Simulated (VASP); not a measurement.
Write the native input for VASP 6.6.1 that does the following.

```yaml
Task: single point
Functional: PBE
Potentials_or_basis: VASP PAW PBE potentials, release 64 (Ge_d, Pd, Ir)
Cutoff: 500 eV
k_mesh: 4 × 4 × 4
Occupations: gaussian, width 0.2 eV
Spin: no spin polarisation
Dipole_correction: no
Further_INCAR_settings: ALGO = Normal; EDIFF = 1e-06; NBANDS = 34
```

The structure of GeIrPd3 lies in POSCAR:

```
GeIrPd3
1.0
    4.5349774617      0.0000000000      0.0000000000
    0.0000000000      4.5349774617      0.0000000000
    0.0000000000      0.0000000000      4.5349774617
Ge Pd Ir
1 3 1
Direct
    0.5000000000      0.5000000000      0.5000000000
    0.0000000000      0.5000000000      0.5000000000
    0.5000000000      0.5000000000      0.0000000000
    0.5000000000      0.0000000000      0.5000000000
    0.0000000000      0.0000000000      0.0000000000
```

The cell was generated, and may not be a known phase.

One way to write it, as run:

INCAR

```
  PREC = Accurate
  ENCUT = 500
  EDIFF = 1E-6
  ISMEAR = 0
  SIGMA = 0.2
  LREAL = F
  LASPH = T
  NELM = 120
  ALGO = Normal
  ISIF = 2
  LWAVE = F
  LCHARG = T
  GGA = PE
  LELF = T
  LVHAR = T
  NBANDS = 34
  GGA_COMPAT = F
```

KPOINTS

```
regular mesh
0
Gamma
  4 4 4
```

Potentials or basis: VASP PAW PBE potentials, release 64 (Ge_d, Pd, Ir).

Command:

```bash
$ cat potpaw_PBE.64/Ge_d/POTCAR potpaw_PBE.64/Pd/POTCAR potpaw_PBE.64/Ir/POTCAR > POTCAR
$ mpirun -np 1 vasp_std > vasp.out
```

It gave:

```json
{
  "Pressure": "0.6 GPa",
  "Band gap on the k mesh": "zero (an odd number of electrons rules out a gap without spin polarisation)"
}
```

Caveat: spin-orbit coupling is left out, which moves the levels of the heavy elements.

Wall time 24 s on 1 thread of Intel(R) Xeon(R) Processor (Emerald Rapids), on a shared host, peak memory 0.22 GiB.
